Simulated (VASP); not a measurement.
Crystal: Ge2F3.

```xyz
5
Lattice="4.5707 0.0000 0.0000 -2.2853 3.9583 0.0000 0.0000 0.0000 4.2184" Properties=species:S:1:pos:R:3 pbc="T T T"
Ge    0.0000    0.0000    3.2243
Ge    0.0000    0.0000    0.9941
F     2.2853    0.0000    0.0000
F    -1.1427    1.9792    0.0000
F     1.1427    1.9792    0.0000
```

The cell was generated, and may not be a known phase.

```yaml
Program: VASP 6.6.1
Task: relaxation of cell and atoms
Functional: PBE
Potentials_or_basis: VASP PAW PBE potentials, release 64 (Ge_d, F)
Cutoff: 600 eV
k_mesh: 6 × 6 × 4
Occupations: gaussian, width 0.1 eV
Spin: no spin polarisation
```

At the start: pressure 18.5 GPa; volume 15.26 Å³/atom.

Problem. Where does the relaxation end?

Solution. Over 13 steps the energy falls by 348.0 meV/atom and the volume is 19.64 Å³/atom (+28.7 %); space group P6/mmm (No. 191, to 0.1 Å) before and after.

The path:
```tsv
step	energy change (eV)	largest force (eV/Å)	pressure (GPa)	volume (Å³)
1	0.0000	3.4086	18.48	76.32
2	0.1115	5.6586	-1.88	96.42
3	-0.7732	4.7858	5.18	83.91
4	-1.6893	0.9586	-1.15	98.80
5	-1.7013	0.8171	-1.70	100.24
6	-1.7027	0.7768	-1.88	100.71
7	-1.7107	0.6427	1.14	96.53
8	-1.7277	0.0508	-0.28	98.37
9	-1.7369	0.1020	0.06	97.67
10	-1.7382	0.1295	0.28	97.28
11	-1.7395	0.0254	0.25	97.60
12	-1.7396	0.0570	0.24	97.66
13	-1.7398	0.0329	-0.10	98.21
```

Final structure:
```
Ge F
1.0
     4.62516    0.00000    0.00000
    -2.31258    4.00551    0.00000
     0.00000    0.00000    5.30093
Ge F
2 3
Cartesian
  0.0000 0.0000 4.1515
  0.0000 0.0000 1.1495
  2.3126 0.0000 5.3009
  -1.1563 2.0028 5.3009
  1.1563 2.0028 5.3009
```

Caveat: the k points lie up to 0.30 Å⁻¹ apart in the final cell, too coarse for converged energies and pressures of a metal; the volume moved by over 15 % at a fixed basis, so the end points are rough; an odd number of electrons without spin polarisation forces a metal; a magnetic or distorted state may lie lower.

Run time: the PBE cell relaxation behind this (5 atoms in its input) took 5.3 min of wall time on one MPI rank of AMD EPYC 9R45 (Zen 5). Command: `mpirun -np 1 vasp_std > vasp.out`. The host was shared with other jobs, which can slow a run.
